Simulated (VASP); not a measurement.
# LuH2 (Fm-3m) in VASP: further runs, part 2 of 2

VASP 6.6.1. Earlier steps stand in the parts before.

## 3. Relaxation of cell and atoms, PBEsol

This run uses another cell than the first one, of 10.62 Å³/atom.

INCAR reads:

```
PREC = Accurate
ENCUT = 600
EDIFF = 1E-7
ISMEAR = -1
SIGMA = 0.1
LREAL = False
LASPH = True
NELM = 120
ALGO = Normal
ISIF = 3
LWAVE = False
LCHARG = False
GGA = PS
IBRION = 2
NSW = 100
EDIFFG = -0.002
GGA_COMPAT = False
NELMIN = 4
```

KPOINTS reads:

```
Automatic mesh
0
Gamma
  12 12 12
```

POSCAR reads:

```
LuH2
1.0
    0.0000000000      2.5165000000      2.5165000000
    2.5165000000      0.0000000000      2.5165000000
    2.5165000000      2.5165000000      0.0000000000
Lu H
1 2
Direct
    0.0000000000      0.0000000000      0.0000000000
    0.2500000000      0.2500000000      0.2500000000
    0.7500000000      0.7500000000      0.7500000000
```

Potentials or basis: VASP PAW PBE potentials, release 64 (Lu, H).

Started as:

```bash
> cat potpaw_PBE.64/Lu/POTCAR potpaw_PBE.64/H/POTCAR > POTCAR
> mpirun -np 1 vasp_std > vasp.out
```

OUTCAR:

```text
PREC = Accurate
   ENCUT = 600
   EDIFF = 1E-7
   ISMEAR = -1
   LREAL = False
   LASPH = True
   NELM = 120
   ISIF = 3
   GGA = PS
   IBRION = 2
   NSW = 100
   EDIFFG = -0.002
   NELMIN = 4

 ion  position               nearest neighbor table
   1  0.000  0.000  0.000-   3 2.18   3 2.18   3 2.18   2 2.18   2 2.18   2 2.18   3 2.18   2 2.18

   2  0.250  0.250  0.250-   1 2.18   1 2.18   1 2.18   1 2.18
   3  0.750  0.750  0.750-   1 2.18   1 2.18   1 2.18   1 2.18

  LATTYP: Found a face centered cubic cell.
 ALAT       =     5.0330000000

  Lattice vectors:

 A1 = (   0.0000000000,   2.5165000000,   2.5165000000)
 A2 = (   2.5165000000,   0.0000000000,   2.5165000000)
 A3 = (   2.5165000000,   2.5165000000,   0.0000000000)

[... 293 lines left out ...]
  free energy    TOTEN  =       -13.71237980 eV

  energy without entropy =      -13.69560708  energy(sigma->0) =      -13.70399344

 E-fermi :   2.6516     XC(G=0): -11.3909

 val. band max:        2.5604006527   @ k =   0.5000   0.2500   0.0833
 cond. band min:       2.8365811932   @ k =  -0.2500   0.2500   0.0833
 fundamental gap:      0.2761805404
 Fermi energy:         2.6515777017

 k-point     1 :       0.0000    0.0000    0.0000
  band No.  band energies     occupation
      1     -53.3406      2.00000
      2     -23.8397      2.00000
      3     -23.8397      2.00000
      4     -23.8397      2.00000
      5      -6.7666      2.00000
      6      -2.4667      2.00000
[... 457 lines left out ...]
      4     -23.9215      2.00000
      5      -3.5662      2.00000
      6      -2.4519      2.00000
[... 9 lines left out ...]
     16       8.0291      0.00000
     17       8.1234      0.00000

 [... further k-points ...]

------------------------ aborting loop because EDIFF is reached ----------------------------------------

  FORCE on cell =-STRESS in cart. coord.  units (eV):
  Direction    XX          YY          ZZ          XY          YZ          ZX
  --------------------------------------------------------------------------------------
  -------------------------------------------------------------------------------------
  Total        0.0053415      0.0053415      0.0053415     -0.0000000      0.0000000      0.0000000
  in kB        0.2796387      0.2796387      0.2796387     -0.0000000      0.0000000      0.0000000
  external PRESSURE =       0.2796387 kB  Pullay stress =       0.0000000 kB
[... 18 lines left out ...]
  FREE ENERGIE OF THE ION-ELECTRON SYSTEM (eV)
  ---------------------------------------------------
  free  energy   TOTEN  =       -13.7123797971 eV

  energy  without entropy=      -13.6956070800  energy(sigma->0) =      -13.70399344

 reached required accuracy - stopping structural energy minimisation
```

OSZICAR:

```text
N       E                     dE             d eps       ncg     rms          rms(c)
DAV:   1     0.951894305723E+02    0.95189E+02   -0.12249E+04  2968   0.564E+03
DAV:   2    -0.799014650861E+01   -0.10318E+03   -0.10180E+03  2492   0.382E+02
DAV:   3    -0.141663999339E+02   -0.61763E+01   -0.61378E+01  2993   0.831E+01
[... 40 lines left out ...]
DAV:   4    -0.137123615023E+02   -0.13879E-04   -0.34768E-05  4479   0.106E-01    0.112E-02
DAV:   5    -0.137123788298E+02   -0.17327E-04   -0.29258E-05  4690   0.637E-02    0.273E-03
DAV:   6    -0.137123793812E+02   -0.55136E-06   -0.10674E-06  3382   0.141E-02    0.138E-03
DAV:   7    -0.137123797324E+02   -0.35120E-06   -0.24959E-07  3380   0.587E-03    0.312E-04
DAV:   8    -0.137123797971E+02   -0.64695E-07   -0.36347E-08  1632   0.289E-03
   4 F= -.13712380E+02 E0= -.13703993E+02  d E =-.148331E-01
```

CONTCAR:

```text
LuH2
   1.00000000000000
    -0.0000000000000000    2.4826514839396308    2.4826514839396308
     2.4826514839396308   -0.0000000000000000    2.4826514839396308
     2.4826514839396308    2.4826514839396308   -0.0000000000000000
  Lu              H
     1     2
Direct
     1.0000000000000000    1.0000000000000000    0.0000000000000000
     0.2500000000000000    0.2500000000000000    0.2500000000000000
     0.7500000000000000    0.7500000000000000    0.7500000000000000

  0.00000000E+00  0.00000000E+00  0.00000000E+00
  0.00000000E+00  0.00000000E+00  0.00000000E+00
  0.00000000E+00  0.00000000E+00  0.00000000E+00
```

Run time: 4.4 min. Hardware: 1 thread of Intel Xeon 8481C, shared host; peak memory 0.21 GiB.

Results:

```
Free energy                           : -13.7124 eV
Relaxed volume                        : 10.20 Å³/atom
Relaxed cell                          : a = 3.511 Å, b = 3.511 Å, c = 3.511 Å, α = 60.00°, β = 60.00°, γ = 60.00°
Space group after relaxing (to 0.1 Å) : Fm-3m (No. 225)
Energy gained by relaxing             : 4.9 meV/atom
Ionic steps                           : 4
Pressure after relaxing               : 0.0 GPa
Band gap on the k mesh                : zero (an odd number of electrons rules out a gap without spin polarisation)
```

The path:
```
step  energy change (eV)  largest force (eV/Å)  pressure (GPa)  volume (Å³)
   1              0.0000                0.0000           -3.65        31.87
   2             -0.0146                0.0000           -0.46        30.77
   3             -0.0148                0.0000           -0.06        30.63
   4             -0.0148                0.0000            0.03        30.60
```

Final structure:
```
CELL_PARAMETERS angstrom
0.00000 2.48265 2.48265
2.48265 0.00000 2.48265
2.48265 2.48265 0.00000
ATOMIC_POSITIONS crystal
Lu 0.00000 0.00000 0.00000
H 0.25000 0.25000 0.25000
H 0.75000 0.75000 0.75000
```

Levels at points of the mesh, in eV from the Fermi level:
```csv
k point,band 9,band 10,band 11,band 12,band 13,band 14,band 15,band 16,band 17
"(0.00, 0.00, 0.00)",-4.77,-4.70,-4.70,-4.70,-0.31,1.43,1.43,1.43,4.39
"(0.50, 0.00, 0.00)",-4.75,-4.71,-4.71,-4.69,-3.76,1.50,1.50,5.07,6.00
"(0.50, 0.50, 0.00)",-4.76,-4.74,-4.73,-4.73,-3.80,-2.40,6.22,6.30,6.30
```

Caveat: the PAW data sets were made with another functional, which shifts forces and pressure a little; spin-orbit coupling is left out, which moves the levels of the heavy elements; an odd number of electrons without spin polarisation forces a metal; a magnetic or distorted state may lie lower.

The gap in the log of VASP goes by the Fermi energy; the results here count the filled bands.